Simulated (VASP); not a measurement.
A run of VASP 6.6.1 is set up as follows.

Contents of INCAR:

```
  PREC = Accurate
  ENCUT = 600
  EDIFF = 1E-6
  ISMEAR = 0
  SIGMA = 0.01
  LREAL = False
  LASPH = True
  NELM = 120
  ALGO = Normal
  ISIF = 2
  LWAVE = False
  LCHARG = False
  GGA = PE
  NBANDS = 26
  GGA_COMPAT = False
```

File KPOINTS:

```
Automatic mesh
0
Gamma
  6 6 6
```

The input POSCAR:

```
C
1.0
    3.5716976041      0.0000000000      0.0000000000
    0.0000000000      3.5716976041      0.0000000000
    0.0000000000      0.0000000000      3.5716976041
C
8
Direct
    0.0000000000      0.0000000000      0.0000000000
    0.0000000000      0.5000000000      0.5000000000
    0.5000000000      0.0000000000      0.5000000000
    0.5000000000      0.5000000000      0.0000000000
    0.2500000000      0.2500000000      0.2500000000
    0.2500000000      0.7500000000      0.7500000000
    0.7500000000      0.2500000000      0.7500000000
    0.7500000000      0.7500000000      0.2500000000
```

Potentials or basis: VASP PAW PBE potentials, release 64 (C).

Run with:

```bash
$ cat potpaw_PBE.64/C/POTCAR > POTCAR
$ mpirun -np 1 vasp_std > vasp.out
```

(1) What does it give for the band gap on the k mesh?

(2) Estimate the pressure.

## Answers

(1) 4.14 eV.

(2) 0.0 GPa.

Cost: the PBE single point behind this (8 atoms in its input) took 28 s (wall time) on one MPI rank of Intel Xeon 8481C. The host was shared with other jobs.
